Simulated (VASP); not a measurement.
# Ta2Si (I-42m) in VASP: single point with PBEsol

Aim: the single point of Ta2Si with PBEsol.

Program: VASP 6.6.1. These are calculated values, not measurements. Logs are shortened: lines on timing, memory, paths and dates and some standing lists are left out, and cuts for length are marked.

### Step 1. The cell of the first run

Symmetry: I-42m, No. 121, tetragonal system. The conventional cell has a = 6.137 Å, b = 6.137 Å, c = 5.040 Å, α = 90.00°, β = 90.00°, γ = 90.00°. Within 3.4 Å of Ta (site symmetry m) lie 4 Si at 2.60 to 2.64 Å and 11 Ta at 2.83 to 3.28 Å. Within 3.3 Å of Si (site symmetry 222) lie 2 Si at 2.52 Å and 8 Ta at 2.60 to 2.64 Å.

### Step 2. Single point, PBEsol (atoms displaced along a vibrational mode)

INCAR

```
PREC = Accurate ; ENCUT = 500
EDIFF = 1E-6 ; ISMEAR = 0
SIGMA = 0.15 ; LREAL = False
LASPH = True ; NELM = 120
ALGO = Normal ; ISIF = 2
LWAVE = False ; LCHARG = True
GGA = PS ; LELF = True
LVHAR = True ; NBANDS = 35
GGA_COMPAT = False
```

KPOINTS

```
Automatic mesh
0
Gamma
  12 12 12
```

POSCAR

```
Ta2Si
1.0
   -3.0683767195      3.0683767195      2.5198993614
    3.0683767195     -3.0683767195      2.5198993614
    3.0683767195      3.0683767195     -2.5198993614
Ta Si
4 2
Direct
    0.6705069672      0.8443745795      0.5000000000
    0.8294930328      0.3294930328      0.1738676123
    0.3443745795      0.1705069672      0.5000000000
    0.1556254205      0.6556254205      0.8261323878
    0.2500000000      0.2500000000      0.0000000000
    0.7500000000      0.7500000000      0.0000000000
```

Potentials or basis: VASP PAW PBE potentials, release 64 (Ta_pv, Si).

Launch:

```bash
> cat potpaw_PBE.64/Ta_pv/POTCAR potpaw_PBE.64/Si/POTCAR > POTCAR
> mpirun -np 1 vasp_std > vasp.out
```

OUTCAR:

```text
PREC = Accurate
   ENCUT = 500
   EDIFF = 1E-6
   ISMEAR = 0
   LREAL = False
   LASPH = True
   NELM = 120
   ISIF = 2
   GGA = PS

 ion  position               nearest neighbor table
   1  0.671  0.844  0.500-   5 2.60   6 2.60   6 2.64   5 2.64   3 2.83   3 2.94   3 2.94   4 3.16
                             2 3.16   4 3.25   2 3.25   2 3.25   4 3.25   2 3.28   4 3.28
   2  0.829  0.329  0.174-   6 2.60   5 2.60   5 2.64   6 2.64   4 2.83   4 2.94   4 2.94   1 3.16
                             3 3.16   3 3.25   1 3.25   1 3.25   3 3.25   3 3.28   1 3.28
   3  0.344  0.171  0.500-   6 2.60   5 2.60   5 2.64   6 2.64   1 2.83   1 2.94   1 2.94   4 3.16
                             2 3.16   4 3.25   2 3.25   2 3.25   4 3.25   2 3.28   4 3.28
   4  0.156  0.656  0.826-   5 2.60   6 2.60   6 2.64   5 2.64   2 2.83   2 2.94   2 2.94   1 3.16
                             3 3.16   3 3.25   1 3.25   3 3.25   1 3.25   3 3.28   1 3.28
   5  0.250  0.250  0.000-   6 2.52   6 2.52   4 2.60   3 2.60   1 2.60   2 2.60   4 2.64   2 2.64
                             1 2.64   3 2.64
   6  0.750  0.750  0.000-   5 2.52   5 2.52   4 2.60   1 2.60   3 2.60   2 2.60   4 2.64   3 2.64
                             2 2.64   1 2.64

  LATTYP: Found a body centered tetragonal cell.
 ALAT       =     6.1367534390
 C/A-ratio  =     0.8212483641

  Lattice vectors:

 A1 = (  -3.0683767195,   3.0683767195,   2.5198993614)
 A2 = (   3.0683767195,  -3.0683767195,   2.5198993614)
 A3 = (   3.0683767195,   3.0683767195,  -2.5198993614)

Analysis of symmetry for initial positions (statically):
=====================================================================
 Subroutine PRICEL returns:
 Original cell was already a primitive cell.

 Routine SETGRP: Setting up the symmetry group for a
 body centered tetragonal supercell.

 Subroutine GETGRP returns: Found  8 space group operations
 (whereof  4 operations were pure point group operations)
 out of a pool of 16 trial point group operations.

The static configuration has the point symmetry S_4 .
 The point group associated with its full space group is D_2d.

Analysis of symmetry for dynamics (positions and initial velocities):
=====================================================================
 Subroutine PRICEL returns:
 Original cell was already a primitive cell.

 Routine SETGRP: Setting up the symmetry group for a
 body centered tetragonal supercell.

 Subroutine GETGRP returns: Found  8 space group operations
 (whereof  4 operations were pure point group operations)
 out of a pool of 16 trial point group operations.

The dynamic configuration has the point symmetry S_4 .
 The point group associated with its full space group is D_2d.

 Subroutine INISYM returns: Found  8 space group operations
 (whereof  4 operations are pure point group operations),
 and found     1 'primitive' translations

----------------------------------------------------------------------------------------

                                     Primitive cell

  volume of cell :      94.8988

  direct lattice vectors                    reciprocal lattice vectors
    -3.068376719  3.068376719  2.519899361     0.000000000  0.162952612  0.198420623
     3.068376719 -3.068376719  2.519899361     0.162952612  0.000000000  0.198420623
     3.068376719  3.068376719 -2.519899361     0.162952612  0.162952612  0.000000000

  length of vectors
     5.017944218  5.017944218  5.017944218     0.256757273  0.256757273  0.230449793

  position of ions in fractional coordinates (direct lattice)
     0.670506967  0.844374579  0.500000000
     0.829493033  0.329493033  0.173867612
     0.344374579  0.170506967  0.500000000
     0.155625421  0.655625421  0.826132388
     0.250000000  0.250000000  0.000000000
     0.750000000  0.750000000  0.000000000

  ion indices of the primitive-cell ions
   primitive index   ion index
                 1           1
                 2           2
                 3           3
                 4           4
                 5           5
                 6           6

----------------------------------------------------------------------------------------

 KPOINTS: Automatic mesh

Automatic generation of k-mesh.
 Grid dimensions read from file:
 generate k-points for:   12   12   12

 Generating k-lattice:

  Cartesian coordinates                     Fractional coordinates (reciprocal lattice)
     0.000000000  0.013579384  0.016535052     0.083333333  0.000000000  0.000000000
     0.013579384  0.000000000  0.016535052     0.000000000  0.083333333  0.000000000
     0.013579384  0.013579384  0.000000000     0.000000000  0.000000000  0.083333333

  Length of vectors
     0.021396439  0.021396439  0.019204149

  Shift w.r.t. Gamma in fractional coordinates (k-lattice)
     0.000000000  0.000000000  0.000000000

 Subroutine IBZKPT returns following result:
 ===========================================

 Found    163 irreducible k-points:

 Following reciprocal coordinates:
            Coordinates               Weight
  0.000000  0.000000  0.000000      1.000000
  0.083333  0.000000  0.000000      8.000000
  0.166667 -0.000000  0.000000      8.000000
  0.250000  0.000000  0.000000      8.000000
  0.333333  0.000000  0.000000      8.000000
  0.416667 -0.000000  0.000000      8.000000
[... 16 lines left out ...]
  0.500000  0.166667  0.000000     16.000000
 -0.416667  0.166667 -0.000000     16.000000
 [... further k-points ...]
   k-points           NKPTS =    163   k-points in BZ     NKDIM =    163   number of bands    NBANDS=     35
   number of dos      NEDOS =    301   number of ions     NIONS =      6
   total plane-waves  NPLWV =  64000
   dimension x,y,z NGX =    40 NGY =   40 NGZ =   40
   dimension x,y,z NGXF=    80 NGYF=   80 NGZF=   80
   ions per type =               4   2
   NGX,Y,Z   is equivalent  to a cutoff of  13.25, 13.25, 13.25 a.u.
   NGXF,Y,Z  is equivalent  to a cutoff of  26.50, 26.50, 26.50 a.u.
 SYSTEM =  unknown system
   PREC   = accura    normal or accurate (medium, high low for compatibility)
   ISTART =      0    job   : 0-new  1-cont  2-samecut
   ICHARG =      2    charge: 1-file 2-atom 10-const
   ISPIN  =      1    spin polarized calculation?
   LNONCOLLINEAR =      F non collinear calculations
   LSORBIT =      F    spin-orbit coupling
   LASPH  =      T    aspherical Exc in radial PAW
   ENCUT  =  500.0 eV  36.75 Ry    6.06 a.u.   9.15  9.15  9.15*2*pi/ulx,y,z
   NELM   =    120;   NELMIN=  2; NELMDL= -5     # of ELM steps
   EDIFF  = 0.1E-05   stopping-criterion for ELM
   LREAL  =      F    real-space projection
   EDIFFG = 0.1E-04   stopping-criterion for IOM
   NSW    =      0    number of steps for IOM
   IBRION =     -1    ionic relax: 0-MD 1-quasi-New 2-CG
   NFREE  =      0    steps in history (QN), initial steepest desc. (CG)
   ISIF   =      2    stress and relaxation
   ISYM   =      2    0-nonsym 1-usesym 2-fastsym
   POTIM  = 0.5000    time-step for ionic-motion
   TEBEG  =    0.0;   TEEND  =   0.0 temperature during run
   PSTRESS=    0.0 pullay stress
   NELECT =      52.0000    total number of electrons
   NUPDOWN=      -1.0000    fix difference up-down
   EMIN   =  10.00;   EMAX   =-10.00  energy-range for DOS
   EFERMI =   0.00;   METHOD = LEGACY
   ISMEAR =     0;   SIGMA  =   0.15  broadening in eV -4-tet -1-fermi 0-gaus
   EFERMI_NEDOS =   21; number of points for ismear=-14 and -15
   IALGO  =     38    algorithm
   IMIX   =      4    mixing-type and parameters
     AMIX     =   0.40;   BMIX     =  1.00
     AMIX_MAG =   1.60;   BMIX_MAG =  1.00
  volume/ion in A,a.u.               =      15.82       106.73
  Fermi-wavevector in a.u.,A,eV,Ry     =   1.339643  2.531558 24.417607  1.794644
  Thomas-Fermi vector in A             =   2.468019
   LORBIT       =      0    0 simple, 1 ext, 2 COOP (PROOUT), +10 PAW based schemes
   GGA     = PS    functional components
   LHFCALC =     F    Hartree Fock is set to
   AEXX    =    0.0000 exact exchange contribution
   IVDW    =     0    specifies the selected vdW correction
   LEPSILON=     F    determine dielectric tensor
   LRPA    =     F    only Hartree local field effects (RPA)
 non-spin polarized calculation
 Gauss-broadening in eV      SIGMA  =   0.15
  energy-cutoff  :      500.00
  volume of cell :       94.90
 maximum number of plane-waves:      2450
 NGX is ok and might be reduce to    40

 number of electron      51.9999992 magnetization

 Free energy of the ion-electron system (eV)
  ---------------------------------------------------
  ext. energy  EPLUGINS =         0.00000000
  ---------------------------------------------------
  free energy    TOTEN  =       -65.27939857 eV

  energy without entropy =      -65.24217555  energy(sigma->0) =      -65.26078706

 E-fermi :   7.5420     XC(G=0): -12.5979

 val. band max:        7.5387444937   @ k =  -0.2500  -0.3333   0.0833
 cond. band min:       7.5455266946   @ k =  -0.4167   0.3333   0.0000
 fundamental gap:      0.0067822008
 Fermi energy:         7.5419736930

 k-point     1 :       0.0000    0.0000    0.0000
  band No.  band energies     occupation
      1     -26.9332      2.00000
      2     -26.9332      2.00000
      3     -26.9278      2.00000
      4     -26.8595      2.00000
      5     -26.8595      2.00000
      6     -26.8427      2.00000
[... 27 lines left out ...]
     34      12.0128      0.00000
     35      13.1653      0.00000

 k-point     2 :       0.0833    0.0000    0.0000
  band No.  band energies     occupation
      1     -26.9549      2.00000
      2     -26.9506      2.00000
      3     -26.9263      2.00000
      4     -26.8453      2.00000
      5     -26.8394      2.00000
      6     -26.8332      2.00000
[... 27 lines left out ...]
     34      11.8593      0.00000
     35      13.0400      0.00000
[... 796 lines left out ...]
     34      11.2973      0.00000
     35      11.4766      0.00000

 k-point    24 :      -0.4167    0.1667   -0.0000
  band No.  band energies     occupation
      1     -27.0298      2.00000
      2     -26.9814      2.00000
      3     -26.9346      2.00000
      4     -26.8456      2.00000
      5     -26.7937      2.00000
      6     -26.7698      2.00000
[... 27 lines left out ...]
     34      11.4171      0.00000
     35      11.6301      0.00000

 [... further k-points ...]

------------------------ aborting loop because EDIFF is reached ----------------------------------------

  FORCE on cell =-STRESS in cart. coord.  units (eV):
  Direction    XX          YY          ZZ          XY          YZ          ZX
  --------------------------------------------------------------------------------------
  -------------------------------------------------------------------------------------
  Total        0.2617803      0.2617803      0.3009661      0.0000000      0.0000000      0.0000000
  in kB        4.4196416      4.4196416      5.0812156      0.0000000      0.0000000      0.0000000
  external PRESSURE =       4.6401662 kB  Pullay stress =       0.0000000 kB

 VOLUME and BASIS-vectors are now :
 -----------------------------------------------------------------------------
  energy-cutoff  :      500.00
  volume of cell :       94.90
      direct lattice vectors                 reciprocal lattice vectors
    -3.068376719  3.068376719  2.519899361     0.000000000  0.162952612  0.198420623
     3.068376719 -3.068376719  2.519899361     0.162952612  0.000000000  0.198420623
     3.068376719  3.068376719 -2.519899361     0.162952612  0.162952612  0.000000000

 POSITION                                       TOTAL-FORCE (eV/Angst)
 -----------------------------------------------------------------------------------
      2.06768      1.00070      2.55740         0.005896     -0.005896     -0.625716
     -1.00070      2.06768      2.48240         0.005896      0.005896      0.625716
      1.00070      2.06768      0.03750        -0.005896      0.005896     -0.625716
      4.06907      1.00070     -0.03750        -0.005896     -0.005896      0.625716
      0.00000      0.00000      1.25995         0.000000      0.000000     -0.000000
      0.00000      0.00000      3.77985         0.000000      0.000000     -0.000000
 -----------------------------------------------------------------------------------
    total drift:                                0.000000      0.000000      0.000001

  FREE ENERGIE OF THE ION-ELECTRON SYSTEM (eV)
  ---------------------------------------------------
  free  energy   TOTEN  =       -65.2793985747 eV

  energy  without entropy=      -65.2421755470  energy(sigma->0) =      -65.26078706
```

It took 13 min on 1 thread of Oxide Virtual Turin-like, shared host; peak memory 0.49 GiB.

What came out:

```yaml
Free_energy: -65.2794 eV
Pressure: 0.5 GPa
Largest_force: 0.626 eV/Å
Band_gap_on_the_k_mesh: zero (bands 26 and 27 overlap by 0.74 eV)
```

Forces on the atoms (eV/Å):
```
Ta   0.006 -0.006 -0.626
Ta   0.006  0.006  0.626
Ta  -0.006  0.006 -0.626
Ta  -0.006 -0.006  0.626
Si   0.000  0.000  0.000
Si   0.000  0.000  0.000
```

Caveat: the cell differs from its parent crystal (atoms displaced along a vibrational mode); the PAW data sets were made with another functional, which shifts forces and pressure a little; spin-orbit coupling is left out, which moves the levels of the heavy elements.
